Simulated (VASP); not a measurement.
# YMg3 (Pm-3m) in VASP: notebook

The runs below take YMg3 through single point, with LDA.

Everything below comes from runs of VASP 6.6.1. Logs are shortened: lines on timing, memory, paths and dates and some standing lists are left out, and cuts for length are marked.

## Step 1: The cell of the first run

It takes space group Pm-3m (No. 221, cubic). The conventional cell has a = 4.567 Å, b = 4.567 Å, c = 4.567 Å, α = 90.00°, β = 90.00°, γ = 90.00°. Within 4.2 Å of Y (site symmetry m-3m) lie 12 Mg at 3.23 Å. Within 4.2 Å of Mg (site symmetry 4/mmm) lie 4 Y at 3.23 Å and 8 Mg at 3.23 Å.

## Step 2: Single point, LDA

The input, INCAR:

```
SYSTEM = YMg3
  PREC = Accurate
  ENCUT = 600
  EDIFF = 1E-6
  ISMEAR = 1
  SIGMA = 0.1
  LREAL = .FALSE.
  LASPH = .TRUE.
  NELM = 120
  ALGO = Normal
  ISIF = 2
  LWAVE = .FALSE.
  LCHARG = .FALSE.
  NBANDS = 16
  GGA_COMPAT = .FALSE.
```

The input, KPOINTS:

```
regular mesh
0
G
  6 6 6
  0 0 0
```

The input, POSCAR:

```
YMg3
1.0
    4.5665408161      0.0000000000      0.0000000000
    0.0000000000      4.5665408161      0.0000000000
    0.0000000000      0.0000000000      4.5665408161
Y Mg
1 3
Direct
    0.0000000000      0.0000000000      0.0000000000
    0.0000000000      0.5000000000      0.5000000000
    0.5000000000      0.0000000000      0.5000000000
    0.5000000000      0.5000000000      0.0000000000
```

Potentials or basis: VASP PAW LDA potentials, release 64 (Y_sv, Mg).

The run is started by

```console
$ cat potpaw_LDA.64/Y_sv/POTCAR potpaw_LDA.64/Mg/POTCAR > POTCAR
$ mpirun -np 1 vasp_std > vasp.out
```

OUTCAR:

```text
SYSTEM = YMg3
   PREC = Accurate
   ENCUT = 600
   EDIFF = 1E-6
   ISMEAR = 1
   LREAL = .FALSE.
   LASPH = .TRUE.
   NELM = 120
   ISIF = 2

 ion  position               nearest neighbor table
   1  0.000  0.000  0.000-   2 3.23   3 3.23   4 3.23   2 3.23   3 3.23   2 3.23   4 3.23   2 3.23
                             3 3.23   4 3.23   3 3.23   4 3.23
   2  0.000  0.500  0.500-   1 3.23   3 3.23   4 3.23   1 3.23   4 3.23   1 3.23   3 3.23   1 3.23
                             3 3.23   4 3.23   4 3.23   3 3.23
   3  0.500  0.000  0.500-   1 3.23   2 3.23   4 3.23   1 3.23   4 3.23   2 3.23   4 3.23   4 3.23
                             1 3.23   2 3.23   1 3.23   2 3.23
   4  0.500  0.500  0.000-   1 3.23   2 3.23   3 3.23   2 3.23   3 3.23   1 3.23   3 3.23   3 3.23
                             1 3.23   2 3.23   2 3.23   1 3.23

  LATTYP: Found a simple cubic cell.
 ALAT       =     4.5665408161

  Lattice vectors:

 A1 = (   4.5665408161,   0.0000000000,   0.0000000000)
 A2 = (   0.0000000000,   4.5665408161,   0.0000000000)
 A3 = (   0.0000000000,   0.0000000000,   4.5665408161)

Analysis of symmetry for initial positions (statically):
=====================================================================
 Subroutine PRICEL returns:
 Original cell was already a primitive cell.

 Routine SETGRP: Setting up the symmetry group for a
 simple cubic supercell.

 Subroutine GETGRP returns: Found 48 space group operations
 (whereof 48 operations were pure point group operations)
 out of a pool of 48 trial point group operations.

The static configuration has the point symmetry O_h .

Analysis of symmetry for dynamics (positions and initial velocities):
=====================================================================
 Subroutine PRICEL returns:
 Original cell was already a primitive cell.

 Routine SETGRP: Setting up the symmetry group for a
 simple cubic supercell.

 Subroutine GETGRP returns: Found 48 space group operations
 (whereof 48 operations were pure point group operations)
 out of a pool of 48 trial point group operations.

The dynamic configuration has the point symmetry O_h .

 Subroutine INISYM returns: Found 48 space group operations
 (whereof 48 operations are pure point group operations),
 and found     1 'primitive' translations

----------------------------------------------------------------------------------------

                                     Primitive cell

  volume of cell :      95.2274

  direct lattice vectors                    reciprocal lattice vectors
     4.566540816  0.000000000  0.000000000     0.218984137  0.000000000  0.000000000
     0.000000000  4.566540816  0.000000000     0.000000000  0.218984137  0.000000000
[... 91 lines left out ...]
   ISYM   =      2    0-nonsym 1-usesym 2-fastsym
   POTIM  = 0.5000    time-step for ionic-motion
   TEBEG  =    0.0;   TEEND  =   0.0 temperature during run
   PSTRESS=    0.0 pullay stress
   NELECT =      17.0000    total number of electrons
   NUPDOWN=      -1.0000    fix difference up-down
   EMIN   =  10.00;   EMAX   =-10.00  energy-range for DOS
   EFERMI =   0.00;   METHOD = LEGACY
   ISMEAR =     1;   SIGMA  =   0.10  broadening in eV -4-tet -1-fermi 0-gaus
   EFERMI_NEDOS =   21; number of points for ismear=-14 and -15
   IALGO  =     38    algorithm
   IMIX   =      4    mixing-type and parameters
     AMIX     =   0.40;   BMIX     =  1.00
     AMIX_MAG =   1.60;   BMIX_MAG =  1.00
  volume/ion in A,a.u.               =      23.81       160.66
  Fermi-wavevector in a.u.,A,eV,Ry     =   0.921801  1.741951 11.561100  0.849717
  Thomas-Fermi vector in A             =   2.047257
   LORBIT       =      0    0 simple, 1 ext, 2 COOP (PROOUT), +10 PAW based schemes
   GGA     = CA    functional components
   LHFCALC =     F    Hartree Fock is set to
   AEXX    =    0.0000 exact exchange contribution
   IVDW    =     0    specifies the selected vdW correction
   LEPSILON=     F    determine dielectric tensor
   LRPA    =     F    only Hartree local field effects (RPA)
 non-spin polarized calculation
 Methfessel and Paxton  Order N= 1 SIGMA  =   0.10
  energy-cutoff  :      600.00
  volume of cell :       95.23
 maximum number of plane-waves:      3191
   NGX = 19   NGY = 19   NGZ = 19

 number of electron      17.0000001 magnetization

 Free energy of the ion-electron system (eV)
  ---------------------------------------------------
  ext. energy  EPLUGINS =         0.00000000
  ---------------------------------------------------
  free energy    TOTEN  =       -12.80338912 eV

  energy without entropy =      -12.79921191  energy(sigma->0) =      -12.80199671

 E-fermi :   2.6515     XC(G=0):  -9.2155

 val. band max:        2.6454030001   @ k =   0.5000   0.0000   0.0000
 cond. band min:       2.6600660297   @ k =   0.3333   0.1667   0.1667
 fundamental gap:      0.0146630296
 Fermi energy:         2.6514820837

 k-point     1 :       0.0000    0.0000    0.0000
  band No.  band energies     occupation
      1     -39.6597      2.00000
      2     -19.8013      2.00000
      3     -19.8013      2.00000
      4     -19.8013      2.00000
      5      -3.5716      2.00000
      6       1.7251      2.00000
[... 357 lines left out ...]
      3     -19.8252      2.00000
      4     -19.8252      2.00000
      5       0.5448      2.00000
      6       0.5448      2.00000
[... 8 lines left out ...]
     15       7.9511      0.00000
     16       7.9511      0.00000

------------------------ aborting loop because EDIFF is reached ----------------------------------------

  FORCE on cell =-STRESS in cart. coord.  units (eV):
  Direction    XX          YY          ZZ          XY          YZ          ZX
  --------------------------------------------------------------------------------------
  -------------------------------------------------------------------------------------
  Total       -0.1679992     -0.1679992     -0.1679992      0.0000000      0.0000000     -0.0000000
  in kB       -2.8265448     -2.8265448     -2.8265448      0.0000000      0.0000000     -0.0000000
  external PRESSURE =      -2.8265448 kB  Pullay stress =       0.0000000 kB

 VOLUME and BASIS-vectors are now :
 -----------------------------------------------------------------------------
  energy-cutoff  :      600.00
  volume of cell :       95.23
      direct lattice vectors                 reciprocal lattice vectors
     4.566540816  0.000000000  0.000000000     0.218984137  0.000000000  0.000000000
     0.000000000  4.566540816  0.000000000     0.000000000  0.218984137  0.000000000
     0.000000000  0.000000000  4.566540816     0.000000000  0.000000000  0.218984137

 POSITION                                       TOTAL-FORCE (eV/Angst)
 -----------------------------------------------------------------------------------
      0.00000      0.00000      0.00000         0.000000      0.000000      0.000000
      0.00000      2.28327      2.28327         0.000000      0.000000      0.000000
      2.28327      0.00000      2.28327         0.000000      0.000000      0.000000
      2.28327      2.28327      0.00000         0.000000      0.000000      0.000000
 -----------------------------------------------------------------------------------
    total drift:                                0.000000     -0.000000     -0.000000

  FREE ENERGIE OF THE ION-ELECTRON SYSTEM (eV)
  ---------------------------------------------------
  free  energy   TOTEN  =       -12.8033891165 eV

  energy  without entropy=      -12.7992119092  energy(sigma->0) =      -12.80199671
```

OSZICAR:

```text
N       E                     dE             d eps       ncg     rms          rms(c)
DAV:   1     0.383661680472E+02    0.38366E+02   -0.73425E+03   640   0.975E+02
DAV:   2    -0.105035545667E+02   -0.48870E+02   -0.46434E+02   840   0.171E+02
DAV:   3    -0.130746633296E+02   -0.25711E+01   -0.25081E+01  1072   0.243E+01
DAV:   4    -0.131279098938E+02   -0.53247E-01   -0.53151E-01   720   0.355E+00
DAV:   5    -0.131298944037E+02   -0.19845E-02   -0.19840E-02  1008   0.512E-01    0.270E+01
DAV:   6    -0.128749563912E+02    0.25494E+00   -0.34584E-01   728   0.300E+00    0.178E+01
DAV:   7    -0.128178328957E+02    0.57123E-01   -0.44419E-01   936   0.305E+00    0.145E+00
DAV:   8    -0.128035562602E+02    0.14277E-01   -0.82537E-02   712   0.165E+00    0.292E-01
DAV:   9    -0.128034574144E+02    0.98846E-04   -0.75316E-03   816   0.495E-01    0.109E-01
DAV:  10    -0.128033948679E+02    0.62546E-04   -0.24146E-04   848   0.910E-02    0.293E-02
DAV:  11    -0.128033930685E+02    0.17994E-05   -0.71574E-05   864   0.407E-02    0.249E-02
DAV:  12    -0.128033892184E+02    0.38501E-05   -0.21046E-05   736   0.295E-02    0.110E-02
DAV:  13    -0.128033891165E+02    0.10192E-06   -0.18982E-06   648   0.993E-03
   1 F= -.12803389E+02 E0= -.12801997E+02  d E =-.417721E-02
```

It took 28 s on 1 thread of Intel Xeon (Emerald Rapids), shared host; peak memory 0.21 GiB.

Results:

```yaml
Free_energy: -12.8034 eV
Pressure: -0.3 GPa
Band_gap_on_the_k_mesh: zero (an odd number of electrons rules out a gap without spin polarisation)
```

## Step 3: Single point, LDA

This run uses another cell than the first one, of 59.26 Å³/atom.

The input, INCAR:

```
ALGO = Normal
EDIFF = 1E-6
ENCUT = 600
GGA_COMPAT = False
ISIF = 2
ISMEAR = 1
LASPH = True
LCHARG = True
LELF = True
LREAL = False
LVHAR = True
LWAVE = False
NBANDS = 16
NELM = 120
PREC = Accurate
SIGMA = 0.1
```

The input, KPOINTS:

```
k-points
0
Gamma
  5 5 5
```

The input, POSCAR:

```
YMg3
1.0
    6.1886932657      0.0000000000      0.0000000000
    0.0000000000      6.1886932657      0.0000000000
    0.0000000000      0.0000000000      6.1886932657
Y Mg
1 3
Direct
    0.0000000000      0.0000000000      0.0000000000
    0.5000000000      0.0000000000      0.0000000000
    0.0000000000      0.0000000000      0.5000000000
    0.0000000000      0.5000000000      0.0000000000
```

Potentials or basis: VASP PAW LDA potentials, release 64 (Y_sv, Mg).

The run is started by

```console
$ cat potpaw_LDA.64/Y_sv/POTCAR potpaw_LDA.64/Mg/POTCAR > POTCAR
$ mpirun -np 1 vasp_std > vasp.out
```

Wall time 1.8 min (1 thread of Intel Xeon (Emerald Rapids), shared host); peak memory 0.3 GiB.

Results (log left out):

* Free energy: -7.2184 eV
* Pressure: -0.1 GPa
* Band gap on the k mesh: zero (an odd number of electrons rules out a gap without spin polarisation)

Levels at points of the mesh, in eV from the Fermi level:
| k point | band 6 | band 7 | band 8 | band 9 | band 10 | band 11 |
| --- | --- | --- | --- | --- | --- | --- |
| (0.00, 0.00, 0.00) | -1.65 | -1.65 | 0.31 | 0.31 | 0.31 | 0.86 |

## Step 4: Single point, LDA

This run uses another cell than the first one, of 59.26 Å³/atom.

The input, INCAR:

```
SYSTEM = YMg3
ALGO = Normal
EDIFF = 1E-6
ENCUT = 600
GGA_COMPAT = .FALSE.
ISIF = 2
ISMEAR = 1
LASPH = .TRUE.
LCHARG = .FALSE.
LREAL = .FALSE.
LWAVE = .FALSE.
NBANDS = 16
NELM = 120
PREC = Accurate
SIGMA = 0.1
```

The input, KPOINTS:

```
k-points
0
G
  4 4 4
  0 0 0
```

POSCAR is that of step 3.

The run is started by

```console
$ cat potpaw_LDA.64/Y_sv/POTCAR potpaw_LDA.64/Mg/POTCAR > POTCAR
$ mpirun -np 1 vasp_std > vasp.out
```

Wall time 43 s (1 thread of Intel Xeon 8481C, shared host); peak memory 0.31 GiB.

The run converged. Its results:

```
Free energy            : -7.1828 eV
Pressure               : -0.1 GPa
Band gap on the k mesh : zero (an odd number of electrons rules out a gap without spin polarisation)
```

Levels at points of the mesh, in eV from the Fermi level:
```csv
k point,band 6,band 7,band 8,band 9,band 10,band 11
"(0.00, 0.00, 0.00)",-1.56,-1.56,0.41,0.41,0.41,0.97
"(0.50, 0.00, 0.00)",-2.16,-1.47,-0.05,0.42,0.42,0.83
"(0.50, 0.50, 0.00)",-1.90,-1.90,-0.47,-0.44,0.31,0.48
"(0.50, 0.50, 0.50)",-1.64,-1.64,-1.64,-0.33,-0.33,-0.33
```

## Step 5: Single point, LDA

The input, INCAR:

```
ALGO = Normal ; EDIFF = 1E-6
ENCUT = 600 ; GGA_COMPAT = F
ISIF = 2 ; ISMEAR = 1
LASPH = T ; LCHARG = F
LREAL = F ; LWAVE = F
NBANDS = 16 ; NELM = 120
PREC = Accurate ; SIGMA = 0.1
```

The input, KPOINTS:

```
k-points
0
Gamma
  6 6 6
```

The input, POSCAR:

```
YMg3
1.0
    4.5665408161      0.0000000000      0.0000000000
    0.0000000000      4.5665408161      0.0000000000
    0.0000000000      0.0000000000      4.5665408161
Y Mg
1 3
Direct
    0.0000000000      0.0000000000      0.0000000000
    0.0000000000      0.5000000000      0.5000000000
    0.5000000000      0.0000000000      0.5000000000
    0.5000000000      0.5000000000      0.0000000000
```

The run is started by

```console
$ cat potpaw_LDA.64/Y_sv/POTCAR potpaw_LDA.64/Mg/POTCAR > POTCAR
$ mpirun -np 1 vasp_std > vasp.out
```

Run time: 23 s. Hardware: 1 thread of Intel Xeon 8481C, shared host; peak memory 0.21 GiB.

It converged, with:

- Free energy: -12.8034 eV
- Pressure: -0.3 GPa
- Band gap on the k mesh: zero (an odd number of electrons rules out a gap without spin polarisation)

Levels at points of the mesh, in eV from the Fermi level:
```tsv
k point	band 6	band 7	band 8	band 9	band 10	band 11
(0.00, 0.00, 0.00)	-0.93	-0.93	0.67	0.67	0.67	1.87
(0.50, 0.00, 0.00)	-4.27	-0.32	-0.01	-0.01	2.13	2.70
(0.50, 0.50, 0.00)	-2.40	-2.40	-2.25	0.64	0.64	2.46
(0.50, 0.50, 0.50)	-2.11	-2.11	-1.39	-0.47	-0.47	-0.47
```

## Step 6: Overview

```csv
cell,k mesh,gap on the mesh (eV),pressure (GPa)
"a = 4.567 Å, 4 atoms, atomic positions A",6 × 6 × 6,none,-0.3
"a = 6.189 Å, 4 atoms, atomic positions B",5 × 5 × 5,none,-0.1
"a = 6.189 Å, 4 atoms, atomic positions B",4 × 4 × 4,none,-0.1
```

Alike in all rows: task single point; level LDA; potentials or basis VASP PAW LDA potentials, release 64 (Y_sv, Mg); no spin polarisation; cutoff (eV) 600; smearing methfessel-paxton 0.1 eV.

Total energies depend on the potentials used, so only differences within one code and one set of settings carry meaning.

The gap in the log of VASP goes by the Fermi energy; the results here count the filled bands.